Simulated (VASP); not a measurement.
# Al (an interface model): single point with PBE

The system is Al (an interface model).

```
CELL_PARAMETERS angstrom
4.04083 0.00000 0.00000
0.00000 6.38911 0.00000
0.00000 0.00000 8.14942
ATOMIC_POSITIONS crystal
Al 0.00000 0.00000 0.00000
Al 0.50000 0.30000 0.13240
Al 0.00000 0.60000 0.21080
Al 0.50000 0.90000 0.28920
Al 0.00000 0.20000 0.36760
Al 0.50000 0.50000 0.44600
Al 0.00000 0.80000 0.57840
Al 0.00000 0.20000 0.71080
Al 0.50000 0.90000 0.78920
Al 0.00000 0.60000 0.86760
```

* Program: VASP 6.6.1
* Task: single point
* Functional: PBE
* Potentials or basis: VASP PAW PBE potentials, release 64 (Al)
* Cutoff: 400 eV
* k mesh: 10 × 6 × 7
* Occupations: methfessel-paxton, width 0.1 eV
* Spin: no spin polarisation
* Dipole correction: no
* Further INCAR settings: ALGO = Normal; EDIFF = 1e-06; NBANDS = 26

The pressure is -4.6 GPa. The largest force is 1.072 eV/Å and the band gap on the k mesh is zero (bands 15 and 16 overlap by 2.34 eV).

Forces in eV/Å, atoms in the order of the input:
```
Al   0.000  0.025  1.071
Al   0.000 -0.127 -0.376
Al   0.000  0.272 -0.059
Al   0.000  0.000  0.000
Al   0.000 -0.272  0.059
Al   0.000  0.127  0.376
Al   0.000 -0.025 -1.071
Al   0.000  0.609 -0.243
Al   0.000  0.000  0.000
Al   0.000 -0.609  0.243
```

Stress tensor (GPa, compression positive):
```
-4.73  0.00  0.00
 0.00 -5.27  0.38
 0.00  0.38 -3.76
```

Levels at points of the mesh, in eV from the Fermi level:
| k point | band 12 | band 13 | band 14 | band 15 | band 16 | band 17 | band 18 | band 19 |
| --- | --- | --- | --- | --- | --- | --- | --- | --- |
| (0.00, 0.00, 0.00) | -0.86 | -0.22 | 0.01 | 1.13 | 1.39 | 1.67 | 2.05 | 2.20 |
| (0.50, 0.00, 0.00) | -2.44 | -1.95 | -1.58 | -1.38 | -0.97 | -0.79 | -0.19 | 0.84 |
| (0.00, 0.50, 0.00) | -0.53 | -0.47 | 0.07 | 0.08 | 0.62 | 0.62 | 0.67 | 0.94 |
| (0.50, 0.50, 0.00) | -2.62 | -0.21 | 0.24 | 0.34 | 1.01 | 1.08 | 1.08 | 1.37 |

Run time: 7.5 min on 1 thread of Oxide Virtual Turin-like Processor, with other jobs on the host, peak memory 0.41 GiB.
